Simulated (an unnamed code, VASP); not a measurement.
One calculation of In3Se, two programs

```
CELL_PARAMETERS angstrom
2.05887 -3.57074 -0.00005
-5.77136 -3.33340 -0.22521
-0.23158 -0.13589 -8.26063
ATOMIC_POSITIONS crystal
In 0.99985 0.94085 0.50670
In 0.50014 0.55968 0.49333
In 0.50005 0.88653 0.80543
In 0.00033 0.32966 0.74799
In 0.99995 0.61328 0.19473
In 0.49966 0.17051 0.25185
Se 0.99988 0.00700 0.03552
Se 0.50014 0.49250 0.96446
```

Change from the starting cell: cell x2, atoms moved at random (sigma 0.1 Å) and cell strained at random (1.5 %), then relaxed without symmetry.

Alike in both runs: functional PBE; k mesh 6 × 4 × 4; occupations gaussian, width 0.2 eV; no spin polarisation.

The unnamed code relaxed the structure, and its values are those at the end. VASP's run is a single point on that final structure, the one shown.

```csv
,VASP,unnamed code
version,VASP 6.6.1,unnamed code
potentials or method,"VASP PAW PBE potentials, release 64 (In_d, Se)","scalar-relativistic, plane waves, PAW"
plane-wave cutoff (eV),520,420
valence electrons in the cell,90,110
```

|  | VASP | unnamed code | unnamed code less VASP |
| --- | --- | --- | --- |
| gap on the k mesh at the Fermi level (eV) | none | none | - |
| pressure (GPa) | 0.0 | 0.0 | +0.01 |

A gap of «none» marks a metal or a gap that the smearing closes. VASP's potentials hold 90 valence electrons a cell and the unnamed code's 110, so a difference there can come from the potentials and not from the codes.

How long it took:

- unnamed code: 8.9 min of wall time on 1 thread of an AMD EPYC 9R45 (Zen 5), started by `dft run input.yaml --threads 1 --pin off --max-ram 3072MiB --backend cpu --events-out ev --progress --plain --runs-dir out`.

Each run was timed once on a host shared with other jobs, which can slow it. The unnamed code's time covers its whole relaxation, of 14 steps. The unnamed code was a development build. These times show the scale of the cost.
